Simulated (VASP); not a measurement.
**Ge: single point with PBEsol**

The system is Ge.

```
CELL_PARAMETERS angstrom
3.84614 0.00000 0.00000
0.00000 5.43927 0.00000
0.00000 0.00000 4.15238
ATOMIC_POSITIONS crystal
Ge 0.00000 0.00000 0.00000
Ge 0.50000 0.25000 0.00000
Ge 0.50000 0.50000 0.50000
Ge 0.00000 0.75000 0.50000
```

| Quantity | Value |
| --- | --- |
| Program | VASP 6.6.1 |
| Task | single point |
| Functional | PBEsol |
| Potentials or basis | VASP PAW PBE potentials, release 64 (Ge_d) |
| Cutoff | 500 eV |
| k mesh | 12 × 8 × 10 |
| Occupations | gaussian, width 0.1 eV |
| Spin | no spin polarisation |
| Dipole correction | no |
| Further INCAR settings | ALGO = Normal; EDIFF = 1e-06; NBANDS = 36 |

```yaml
Pressure: 4.3 GPa
Largest_force: 0.805 eV/Å
Band_gap_on_the_k_mesh: zero (bands 28 and 29 overlap by 0.14 eV)
```

Forces on the atoms (eV/Å):
```
Ge   0.000 -0.805  0.000
Ge   0.000  0.805  0.000
Ge   0.000 -0.805  0.000
Ge   0.000  0.805  0.000
```

Stress tensor (GPa, compression positive):
```
10.71  0.00  0.00
 0.00  5.83  0.00
 0.00  0.00 -3.66
```

Levels at points of the mesh, in eV from the Fermi level:
```
           k point  band 24  band 25  band 26  band 27  band 28  band 29  band 30  band 31  band 32  band 33
(0.00, 0.00, 0.00)    -3.73    -2.97    -0.06     0.01     0.05     0.19     0.20     0.93     2.10     2.73
(0.50, 0.00, 0.00)    -6.74    -3.82    -3.82    -1.86    -1.86     1.49     1.49     4.58     4.58     5.01
(0.00, 0.50, 0.00)    -4.57    -2.55    -2.55    -1.90    -1.90     0.76     0.76     2.94     2.94     5.94
(0.50, 0.50, 0.00)    -7.91    -1.72    -1.72    -1.50    -1.50    -0.09    -0.09     3.23     3.23     4.23
(0.00, 0.00, 0.50)    -6.29    -3.97    -3.97    -1.53    -1.53     2.23     2.23     5.37     5.37     5.62
(0.50, 0.00, 0.50)    -9.08    -3.08    -3.08    -3.08    -3.08     0.77     0.77     0.77     0.77     9.35
(0.00, 0.50, 0.50)    -7.66    -1.41    -1.41    -1.01    -1.01     0.64     0.64     3.68     3.68     4.14
(0.50, 0.50, 0.50)    -8.95    -4.08    -4.08    -4.08    -4.08     4.76     4.76     4.76     4.76     5.07
```

It took 11 min on 1 thread of Oxide Virtual Turin-like Processor, with other jobs on the host, peak memory 0.46 GiB.

Caveat: the stress differs along the axes, from -4 to 11 GPa; semilocal functionals underestimate gaps, and a narrow one can read as zero; the PAW data sets were made with another functional, which shifts forces and pressure a little.
